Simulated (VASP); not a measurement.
# CdSe (F-43m) in VASP: single point with PBE

Aim: the single point of CdSe with PBE.

Everything below comes from runs of VASP 6.6.1. Logs are shortened: lines on timing, memory, paths and dates and some standing lists are left out, and cuts for length are marked.

## Step 1: The cell of the first run

Symmetry: F-43m, No. 216, cubic system. The conventional cell has a = 6.196 Å, b = 6.196 Å, c = 6.196 Å, α = 90.00°, β = 90.00°, γ = 90.00°. Cd (site symmetry -43m) has 4 Se at 2.68 Å within 3.5 Å. Within 3.5 Å of Se (site symmetry -43m) lie 4 Cd at 2.68 Å.

## Step 2: Single point, PBE

Contents of INCAR:

```
SYSTEM = CdSe
PREC = Accurate ; ENCUT = 500
EDIFF = 1E-6 ; ISMEAR = 0
SIGMA = 0.02 ; LREAL = .False.
LASPH = .True. ; NELM = 120
ALGO = Normal ; ISIF = 2
LWAVE = .False. ; LCHARG = .False.
GGA = PE ; NBANDS = 16
GGA_COMPAT = .False.
```

Contents of KPOINTS:

```
regular mesh
0
Gamma
  10 10 10
  0 0 0
```

Contents of POSCAR:

```
CdSe
1.0
    0.0000000000      3.0982011258      3.0982011258
    3.0982011258      0.0000000000      3.0982011258
    3.0982011258      3.0982011258      0.0000000000
Cd Se
1 1
Direct
    0.0000000000      0.0000000000      0.0000000000
    0.2500000000      0.2500000000      0.2500000000
```

Potentials or basis: VASP PAW PBE potentials, release 64 (Cd, Se).

The run is started by

```sh
> cat potpaw_PBE.64/Cd/POTCAR potpaw_PBE.64/Se/POTCAR > POTCAR
> mpirun -np 1 vasp_std > vasp.out
```

OUTCAR:

```text
SYSTEM = CdSe
   PREC = Accurate
   ENCUT = 500
   EDIFF = 1E-6
   ISMEAR = 0
   LREAL = .False.
   LASPH = .True.
   NELM = 120
   ISIF = 2
   GGA = PE

 ion  position               nearest neighbor table
   1  0.000  0.000  0.000-   2 2.68   2 2.68   2 2.68   2 2.68
   2  0.250  0.250  0.250-   1 2.68   1 2.68   1 2.68   1 2.68

  LATTYP: Found a face centered cubic cell.
 ALAT       =     6.1964022516

  Lattice vectors:

 A1 = (   0.0000000000,   3.0982011258,   3.0982011258)
 A2 = (   3.0982011258,   0.0000000000,   3.0982011258)
 A3 = (   3.0982011258,   3.0982011258,   0.0000000000)

Analysis of symmetry for initial positions (statically):
=====================================================================
 Subroutine PRICEL returns:
 Original cell was already a primitive cell.

 Routine SETGRP: Setting up the symmetry group for a
 face centered cubic supercell.

 Subroutine GETGRP returns: Found 24 space group operations
 (whereof 24 operations were pure point group operations)
 out of a pool of 48 trial point group operations.

The static configuration has the point symmetry T_d .

Analysis of symmetry for dynamics (positions and initial velocities):
=====================================================================
 Subroutine PRICEL returns:
 Original cell was already a primitive cell.

 Routine SETGRP: Setting up the symmetry group for a
 face centered cubic supercell.

 Subroutine GETGRP returns: Found 24 space group operations
 (whereof 24 operations were pure point group operations)
 out of a pool of 48 trial point group operations.

The dynamic configuration has the point symmetry T_d .

 Subroutine INISYM returns: Found 24 space group operations
 (whereof 24 operations are pure point group operations),
 and found     1 'primitive' translations

----------------------------------------------------------------------------------------

                                     Primitive cell

  volume of cell :      59.4783

  direct lattice vectors                    reciprocal lattice vectors
     0.000000000  3.098201126  3.098201126    -0.161383971  0.161383971  0.161383971
     3.098201126  0.000000000  3.098201126     0.161383971 -0.161383971  0.161383971
     3.098201126  3.098201126  0.000000000     0.161383971  0.161383971 -0.161383971

  length of vectors
     4.381518051  4.381518051  4.381518051     0.279525237  0.279525237  0.279525237

  position of ions in fractional coordinates (direct lattice)
     0.000000000  0.000000000  0.000000000
     0.250000000  0.250000000  0.250000000

  ion indices of the primitive-cell ions
   primitive index   ion index
                 1           1
                 2           2

----------------------------------------------------------------------------------------

 KPOINTS: regular mesh

Automatic generation of k-mesh.
 Grid dimensions read from file:
 generate k-points for:   10   10   10

 Generating k-lattice:

  Cartesian coordinates                     Fractional coordinates (reciprocal lattice)
    -0.016138397  0.016138397  0.016138397     0.100000000  0.000000000  0.000000000
     0.016138397 -0.016138397  0.016138397     0.000000000  0.100000000  0.000000000
     0.016138397  0.016138397 -0.016138397     0.000000000  0.000000000  0.100000000

  Length of vectors
     0.027952524  0.027952524  0.027952524

  Shift w.r.t. Gamma in fractional coordinates (k-lattice)
     0.000000000  0.000000000  0.000000000

 Subroutine IBZKPT returns following result:
 ===========================================

 Found     47 irreducible k-points:

 Following reciprocal coordinates:
            Coordinates               Weight
  0.000000  0.000000  0.000000      1.000000
  0.100000  0.000000  0.000000      8.000000
  0.200000  0.000000  0.000000      8.000000
  0.300000  0.000000  0.000000      8.000000
  0.400000  0.000000  0.000000      8.000000
  0.500000  0.000000  0.000000      4.000000
[... 16 lines left out ...]
  0.300000  0.300000  0.000000      6.000000
  0.400000  0.300000  0.000000     24.000000
 [... further k-points ...]
   k-points           NKPTS =     47   k-points in BZ     NKDIM =     47   number of bands    NBANDS=     16
   number of dos      NEDOS =    301   number of ions     NIONS =      2
   total plane-waves  NPLWV =  32768
   dimension x,y,z NGX =    32 NGY =   32 NGZ =   32
   dimension x,y,z NGXF=    64 NGYF=   64 NGZF=   64
   ions per type =               1   1
   NGX,Y,Z   is equivalent  to a cutoff of  12.14, 12.14, 12.14 a.u.
   NGXF,Y,Z  is equivalent  to a cutoff of  24.28, 24.28, 24.28 a.u.
 SYSTEM =  CdSe
   PREC   = accura    normal or accurate (medium, high low for compatibility)
   ISTART =      0    job   : 0-new  1-cont  2-samecut
   ICHARG =      2    charge: 1-file 2-atom 10-const
   ISPIN  =      1    spin polarized calculation?
   LNONCOLLINEAR =      F non collinear calculations
   LSORBIT =      F    spin-orbit coupling
   LASPH  =      T    aspherical Exc in radial PAW
   ENCUT  =  500.0 eV  36.75 Ry    6.06 a.u.   7.99  7.99  7.99*2*pi/ulx,y,z
   NELM   =    120;   NELMIN=  2; NELMDL= -5     # of ELM steps
   EDIFF  = 0.1E-05   stopping-criterion for ELM
   LREAL  =      F    real-space projection
   EDIFFG = 0.1E-04   stopping-criterion for IOM
   NSW    =      0    number of steps for IOM
   IBRION =     -1    ionic relax: 0-MD 1-quasi-New 2-CG
   NFREE  =      0    steps in history (QN), initial steepest desc. (CG)
   ISIF   =      2    stress and relaxation
   ISYM   =      2    0-nonsym 1-usesym 2-fastsym
   POTIM  = 0.5000    time-step for ionic-motion
   TEBEG  =    0.0;   TEEND  =   0.0 temperature during run
   PSTRESS=    0.0 pullay stress
   NELECT =      18.0000    total number of electrons
   NUPDOWN=      -1.0000    fix difference up-down
   EMIN   =  10.00;   EMAX   =-10.00  energy-range for DOS
   EFERMI =   0.00;   METHOD = LEGACY
   ISMEAR =     0;   SIGMA  =   0.02  broadening in eV -4-tet -1-fermi 0-gaus
   EFERMI_NEDOS =   21; number of points for ismear=-14 and -15
   IALGO  =     38    algorithm
   IMIX   =      4    mixing-type and parameters
     AMIX     =   0.40;   BMIX     =  1.00
     AMIX_MAG =   1.60;   BMIX_MAG =  1.00
  volume/ion in A,a.u.               =      29.74       200.69
  Fermi-wavevector in a.u.,A,eV,Ry     =   1.099122  2.077040 16.436791  1.208070
  Thomas-Fermi vector in A             =   2.235512
   LORBIT       =      0    0 simple, 1 ext, 2 COOP (PROOUT), +10 PAW based schemes
   GGA     = PE    functional components
   LHFCALC =     F    Hartree Fock is set to
   AEXX    =    0.0000 exact exchange contribution
   IVDW    =     0    specifies the selected vdW correction
   LEPSILON=     F    determine dielectric tensor
   LRPA    =     F    only Hartree local field effects (RPA)
 non-spin polarized calculation
 Gauss-broadening in eV      SIGMA  =   0.02
  energy-cutoff  :      500.00
  volume of cell :       59.48
 maximum number of plane-waves:      1524
   NGX = 15   NGY = 15   NGZ = 15

 number of electron      18.0000007 magnetization

 Free energy of the ion-electron system (eV)
  ---------------------------------------------------
  ext. energy  EPLUGINS =         0.00000000
  ---------------------------------------------------
  free energy    TOTEN  =        -5.49989538 eV

  energy without entropy =       -5.49989538  energy(sigma->0) =       -5.49989538

 E-fermi :   0.6266     XC(G=0):  -8.6349

 val. band max:        0.5139966689   @ k =   0.0000   0.0000   0.0000
 cond. band min:       1.0072648649   @ k =   0.0000   0.0000   0.0000
 fundamental gap:      0.4932681960
 Fermi energy:         0.6266204244

 k-point     1 :       0.0000    0.0000    0.0000
  band No.  band energies     occupation
      1     -11.7826      2.00000
      2      -7.2477      2.00000
      3      -7.2477      2.00000
      4      -7.2477      2.00000
      5      -6.9302      2.00000
      6      -6.9302      2.00000
[... 8 lines left out ...]
     15      11.4855      0.00000
     16      11.4855      0.00000

 k-point     2 :       0.1000    0.0000    0.0000
  band No.  band energies     occupation
      1     -11.7520      2.00000
      2      -7.2381      2.00000
      3      -7.2381      2.00000
      4      -7.2194      2.00000
      5      -6.9307      2.00000
      6      -6.9307      2.00000
[... 8 lines left out ...]
     15      10.9153      0.00000
     16      10.9153      0.00000

 k-point     3 :       0.2000    0.0000    0.0000
  band No.  band energies     occupation
      1     -11.6714      2.00000
      2      -7.2143      2.00000
      3      -7.2143      2.00000
      4      -7.1278      2.00000
      5      -6.9302      2.00000
      6      -6.9302      2.00000
[... 8 lines left out ...]
     15      10.4928      0.00000
     16      10.7862      0.00000

 k-point     4 :       0.3000    0.0000    0.0000
  band No.  band energies     occupation
      1     -11.5707      2.00000
      2      -7.1889      2.00000
      3      -7.1889      2.00000
      4      -6.9671      2.00000
      5      -6.9246      2.00000
      6      -6.9246      2.00000
[... 8 lines left out ...]
     15      10.7311      0.00000
     16      10.7311      0.00000
[... 324 lines left out ...]
 k-point    22 :      -0.2000    0.2000    0.0000
  band No.  band energies     occupation
      1     -11.5367      2.00000
      2      -7.1744      2.00000
      3      -7.1614      2.00000
      4      -6.9710      2.00000
      5      -6.9419      2.00000
      6      -6.8743      2.00000
[... 8 lines left out ...]
     15      11.5830      0.00000
     16      12.6761      0.00000

 k-point    23 :       0.3000    0.3000    0.0000
  band No.  band energies     occupation
      1     -11.5022      2.00000
      2      -7.1097      2.00000
      3      -7.1097      2.00000
      4      -7.0694      2.00000
      5      -6.8977      2.00000
      6      -6.8857      2.00000
[... 8 lines left out ...]
     15      12.2115      0.00000
     16      14.0693      0.00000

 k-point    24 :       0.4000    0.3000    0.0000
  band No.  band energies     occupation
      1     -11.4383      2.00000
      2      -7.1017      2.00000
      3      -7.0823      2.00000
      4      -7.0364      2.00000
      5      -6.8926      2.00000
      6      -6.7782      2.00000
[... 8 lines left out ...]
     15      12.5890      0.00000
     16      13.8697      0.00000

 [... further k-points ...]
[... 5 lines left out ...]
  --------------------------------------------------------------------------------------
  -------------------------------------------------------------------------------------
  Total        0.0870769      0.0870769      0.0870769     -0.0000000      0.0000000     -0.0000000
  in kB        2.3456054      2.3456054      2.3456054     -0.0000000      0.0000000     -0.0000000
  external PRESSURE =       2.3456054 kB  Pullay stress =       0.0000000 kB

 VOLUME and BASIS-vectors are now :
 -----------------------------------------------------------------------------
  energy-cutoff  :      500.00
  volume of cell :       59.48
      direct lattice vectors                 reciprocal lattice vectors
     0.000000000  3.098201126  3.098201126    -0.161383971  0.161383971  0.161383971
     3.098201126  0.000000000  3.098201126     0.161383971 -0.161383971  0.161383971
     3.098201126  3.098201126  0.000000000     0.161383971  0.161383971 -0.161383971

 POSITION                                       TOTAL-FORCE (eV/Angst)
 -----------------------------------------------------------------------------------
      0.00000      0.00000      0.00000         0.000000      0.000000      0.000000
      1.54910      1.54910      1.54910        -0.000000     -0.000000     -0.000000
 -----------------------------------------------------------------------------------
    total drift:                                0.000000      0.000000      0.000000

  FREE ENERGIE OF THE ION-ELECTRON SYSTEM (eV)
  ---------------------------------------------------
  free  energy   TOTEN  =        -5.4998953835 eV

  energy  without entropy=       -5.4998953835  energy(sigma->0) =       -5.49989538
```

Run time: 23 s. Hardware: 1 thread of Intel Xeon 8481C, shared host; peak memory 0.2 GiB.

What came out:

* Free energy: -5.4999 eV
* Pressure: 0.2 GPa
* Band gap on the k mesh: 0.49 eV

Levels at points of the mesh, in eV from the valence-band top:
```
           k point  band 5  band 6  band 7  band 8  band 9  band 10  band 11  band 12  band 13  band 14
(0.00, 0.00, 0.00)   -7.44   -7.44    0.00    0.00    0.00     0.49     5.93     5.93     5.93     9.56
(0.50, 0.00, 0.00)   -7.42   -7.19   -4.07   -0.67   -0.67     2.32     6.43     6.43     7.25     9.89
(0.50, 0.50, 0.00)   -7.39   -7.13   -3.83   -1.67   -1.67     3.24     3.69     8.86     9.89     9.89
```

Caveat: semilocal functionals underestimate gaps, and a narrow one can read as zero.
